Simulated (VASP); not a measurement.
# Pb: relaxation of the atoms with PBE

System: Pb, a slab with vacuum.

```
Pb
1.0
     5.65652    0.00000    0.00000
    -2.82826    4.89869    0.00000
     0.00000    0.00000   18.30930
Pb
3
Direct
  0.16667 0.33333 0.43694
  0.50000 0.00000 0.50000
  0.83333 0.66667 0.56306
```

```
Program                : VASP 6.6.1
Task                   : relaxation of the atoms
Functional             : PBE
Potentials or basis    : VASP PAW PBE potentials, release 64 (Pb_d)
Cutoff                 : 520 eV
k mesh                 : 8 × 8 × 1
Occupations            : fermi-dirac, width 0.08 eV
Spin                   : no spin polarisation
Dipole correction      : yes
Further INCAR settings : ALGO = Normal; EDIFF = 1e-06; IBRION = 2; EDIFFG = -0.01; NSW = 60
```

```yaml
Energy_gained_by_relaxing: 174.0 meV/atom
Ionic_steps: 19
Largest_force_after_relaxing: 0.004 eV/Å
Band_gap_on_the_k_mesh: zero (bands 21 and 22 overlap by 1.27 eV)
```

Forces on the atoms (eV/Å):
```
Pb   0.000  0.000  0.004
Pb   0.000  0.000  0.000
Pb   0.000  0.000 -0.004
```

The path:
| step | energy change (eV) | largest force (eV/Å) | pressure (GPa) |
| --- | --- | --- | --- |
| 1 | 0.0000 | 0.6087 | -1.15 |
| 2 | -0.0354 | 0.5972 | -1.11 |
| 3 | -0.1376 | 0.5564 | -0.99 |
| 4 | -0.3072 | 0.3999 | -0.73 |
| 5 | -0.5050 | 0.1529 | -0.18 |
| 6 | -0.4720 | 0.1950 | 0.10 |
| 7 | 0.6947 | 0.9958 | -1.62 |
| 8 | -0.5209 | 0.0413 | -0.09 |
| 9 | -0.5218 | 0.0192 | -0.05 |
| 10 | -0.5218 | 0.0140 | -0.05 |
| 11 | -0.5218 | 0.0163 | -0.05 |
| 12 | -0.5218 | 0.0164 | -0.05 |
| 13 | -0.5218 | 0.0157 | -0.05 |
| 14 | -0.5218 | 0.0141 | -0.05 |
| 15 | -0.5218 | 0.0137 | -0.05 |
| 16 | -0.5219 | 0.0109 | -0.05 |
| 17 | -0.5219 | 0.0145 | -0.06 |
| 18 | -0.5219 | 0.0107 | -0.06 |
| 19 | -0.5220 | 0.0045 | -0.06 |

Final structure:
```cif
data_structure
_symmetry_space_group_name_H-M 'P 1'
_symmetry_Int_Tables_number 1
_cell_length_a 5.6565
_cell_length_b 5.6565
_cell_length_c 18.3093
_cell_angle_alpha 90.000
_cell_angle_beta 90.000
_cell_angle_gamma 120.000
_cell_volume 507.34
loop_
_atom_site_label
_atom_site_type_symbol
_atom_site_fract_x
_atom_site_fract_y
_atom_site_fract_z
_atom_site_occupancy
Pb1 Pb 0.16667 0.33333 0.52158 1
Pb2 Pb 0.50000 0.00000 0.50000 1
Pb3 Pb 0.83333 0.66667 0.47842 1
```

Levels at points of the mesh, in eV from the Fermi level:
```tsv
k point	band 18	band 19	band 20	band 21	band 22	band 23	band 24	band 25
(0.00, 0.00, 0.00)	-6.29	-1.61	-1.20	-1.20	-1.03	-1.03	1.62	2.50
(0.50, 0.00, 0.00)	-7.04	-3.08	-0.74	-0.49	1.17	1.94	2.14	3.28
```

Wall time 36 min on 1 thread of Oxide Virtual Turin-like Processor, with other jobs on the host, peak memory 0.58 GiB.

Caveat: spin-orbit coupling is left out, which moves the levels of the heavy elements.
